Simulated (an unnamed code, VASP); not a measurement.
## Hf3Si2 in VASP and in the unnamed code

INCAR

```
  PREC = Accurate
  ENCUT = 520
  EDIFF = 1E-6
  ISMEAR = 0
  SIGMA = 0.1
  LREAL = False
  LASPH = True
  NELM = 100
  ALGO = Fast
  ISIF = 2
  LWAVE = False
  LCHARG = True
  GGA = PE
  LELF = True
  LVHAR = True
  NBANDS = 27
```

Contents of KPOINTS:

```
Automatic mesh
0
Gamma
  4 4 4
```

Contents of POSCAR:

```
Hf3Si2
1.0
    4.7197418600      0.0000000000      0.0000000000
    0.0000000000      4.7197418600      0.0000000000
    0.0000000000      0.0000000000      4.7197418600
Hf Si
3 2
Direct
    0.0000000000      0.5000000000      0.5000000000
    0.5000000000      0.0000000000      0.5000000000
    0.5000000000      0.5000000000      0.0000000000
    0.5000000000      0.5000000000      0.5000000000
    0.0000000000      0.0000000000      0.0000000000
```

Input for the unnamed code:

```yaml
crystal:
  lattice:
    - [4.71974186, 0.0, 0.0]
    - [0.0, 4.71974186, 0.0]
    - [0.0, 0.0, 4.71974186]
  atoms:
    - { symbol: Hf, position: [0.0, 0.5, 0.5] }
    - { symbol: Hf, position: [0.5, 0.0, 0.5] }
    - { symbol: Hf, position: [0.5, 0.5, 0.0] }
    - { symbol: Si, position: [0.5, 0.5, 0.5] }
    - { symbol: Si, position: [0.0, 0.0, 0.0] }
basis:
  ecutwfc: 420
kpoints:
  mp_grid: { grid: [4, 4, 4] }
hamiltonian:
  xc: pbe
scf:
  occupations: { method: gaussian, width: 0.1 }
  lower_state_search: "off"
output:
  forces: true
  stress: true
  eigenvalues: true
```

Alike in both runs: task single point; functional PBE; k mesh 4 × 4 × 4; occupations gaussian, width 0.1 eV; no spin polarisation.

|  | VASP | unnamed code |
| --- | --- | --- |
| version | VASP 6.6.1 | unnamed code |
| potentials or method | VASP PAW PBE potentials, release 64 (Hf_pv, Si), cutoff 520 eV | scalar-relativistic, plane waves, PAW |
| valence electrons in the cell | 38 | 86 |

```tsv
	VASP	unnamed code	unnamed code less VASP
gap on the k mesh at the Fermi level (eV)	none	none	-
pressure (GPa)	6.3	6.3	0.00
```

A gap of «none» marks a metal or a gap that the smearing closes. VASP's potentials hold 38 valence electrons a cell and the unnamed code's 86, so a difference there can come from the potentials and not from the codes.

Spin-orbit coupling is off throughout.

How long it took:

|  | VASP | unnamed code |
| --- | --- | --- |
| wall time | not given | 2.6 s |
| run on | 1 core | 1 thread |
| processor | Intel Xeon 6975P-C | Arm Neoverse V2 |
| launch command | `mpirun -np 1 vasp_std > vasp.out` | `dft run input.yaml --threads 1 --pin off --max-ram 2560MiB --backend cpu --events-out ev --progress --plain --runs-dir out` |

Each run was timed once on a shared host, so it is rough. A run may also have computed things that aren't shown. The unnamed code was a development build. These times show the scale of the cost.
